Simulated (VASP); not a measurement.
A run of VASP 6.6.1 is set up as follows.

The input INCAR:

```
ALGO = Normal ; EDIFF = 1E-6
ENCUT = 750 ; GGA = CA
GGA_COMPAT = False ; ISIF = 2
ISMEAR = 0 ; LASPH = True
LCHARG = False ; LREAL = False
LWAVE = False ; NBANDS = 40
NELM = 120 ; PREC = Accurate
SIGMA = 0.05
```

The input KPOINTS:

```
k-points
0
Gamma
  6 6 4
```

POSCAR

```
Li5NbO5
1.0
    4.6158404673     -1.9301716644      0.0016854758
    4.6158404673      1.9301716644      0.0016854758
   -1.7816238942      0.0000000000      5.2478719483
Li Nb O
5 1 5
Direct
    0.7109411516      0.7109411516      0.3440026628
    0.6906897028      0.6906897028      0.8611561737
    0.0000000000      0.0000000000      0.5000000000
    0.3093102972      0.3093102972      0.1388438263
    0.2890588484      0.2890588484      0.6559973372
    0.0000000000      0.0000000000      0.0000000000
    0.8518447009      0.8518447009      0.1741806758
    0.8410908504      0.8410908504      0.6794328431
    0.5000000000      0.5000000000      0.0000000000
    0.1589091496      0.1589091496      0.3205671569
    0.1481552991      0.1481552991      0.8258193242
```

Potentials or basis: VASP PAW LDA potentials, release 64 (Li_sv, Nb_sv, O).

Command:

```sh
$ cat potpaw_LDA.64/Li_sv/POTCAR potpaw_LDA.64/Nb_sv/POTCAR potpaw_LDA.64/O/POTCAR > POTCAR
$ mpirun -np 1 vasp_std > vasp.out
```

Task: What does it give for the pressure?

Result: 15.7 GPa.

Task: What does it give for the largest force?

Result: 1.294 eV/Å.

Task: Predict the band gap on the k mesh.

Result: 3.41 eV.

Stress tensor (GPa, compression positive):
```
15.83  0.00  0.13
 0.00 14.82  0.00
 0.13  0.00 16.34
```

Caveat: the cell stands under pressure; forces of over 1 eV/Å act on the atoms, so gaps and moduli don't describe the material at rest. A k mesh can miss the band edges.

Run time: the LDA single point behind this (11 atoms in its input) took 11 min of wall time on one MPI rank of virtual AMD Turin. The host was shared, so the time is rough.
